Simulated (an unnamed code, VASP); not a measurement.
# AlNi2: VASP beside the unnamed code

```xyz
6
Lattice="3.8834 0.0036 0.0419 -1.9386 3.3885 -0.0472 0.0517 -0.0374 4.8006" Properties=species:S:1:pos:R:3 pbc="T T T"
Al   -0.1331    2.2411    0.9446
Al    1.8903    1.1181    3.8506
Ni    0.0799    2.2357    3.1578
Ni    1.9796    1.1793    1.5437
Ni    0.0180    0.0201    2.4324
Ni   -0.0163   -0.0473    0.0857
```

Change from the starting cell: kmesh displaced: [1, 1, 1] Gamma-centred.

Alike in both runs: task single point; functional r2SCAN; k mesh 1 × 1 × 1; occupations gaussian, width 0.1 eV; no spin polarisation.

```csv
,VASP,unnamed code
version,VASP 6.6.1,unnamed code
potentials or method,"VASP PAW PBE potentials, release 64 (Al, Ni), cutoff 520 eV","scalar-relativistic, plane waves, PAW"
valence electrons in the cell,46,78
```

```tsv
	VASP	unnamed code	unnamed code less VASP
gap on the k mesh at the Fermi level (eV)	1.01	1.04	+0.034
least direct gap on the mesh (eV)	1.01	1.04	+0.034
pressure (GPa)	19.3	19.1	-0.20
traceless stress, the component that is largest in VASP (GPa)	51.11	51.04	-0.066
rms of the force components (eV/Å)	1.121	1.112	-0.0088
```

VASP's potentials were made for PBE, not for r2SCAN. Atom by atom the forces differ by 0.020 eV/Å (rms over components). With one functional, cell and mesh, what is left measures potentials, basis and numerics. VASP's potentials hold 46 valence electrons a cell and the unnamed code's 78, so a difference there can come from the potentials and not from the codes.

The k mesh is coarse, so the values compare programs but aren't converged.

Time and hardware:

- unnamed code: 7.3 s of wall time on 1 thread of an Intel Xeon Platinum 8259CL (Skylake/Cascade Lake), started by `dft run input.yaml --threads 1 --pin off --max-ram 2560MiB --backend cpu --events-out ev --progress --plain --runs-dir out`.

Each time is that of a single run on a shared host, so it is rough. A time includes anything else that the run computed. The unnamed code was a development build.
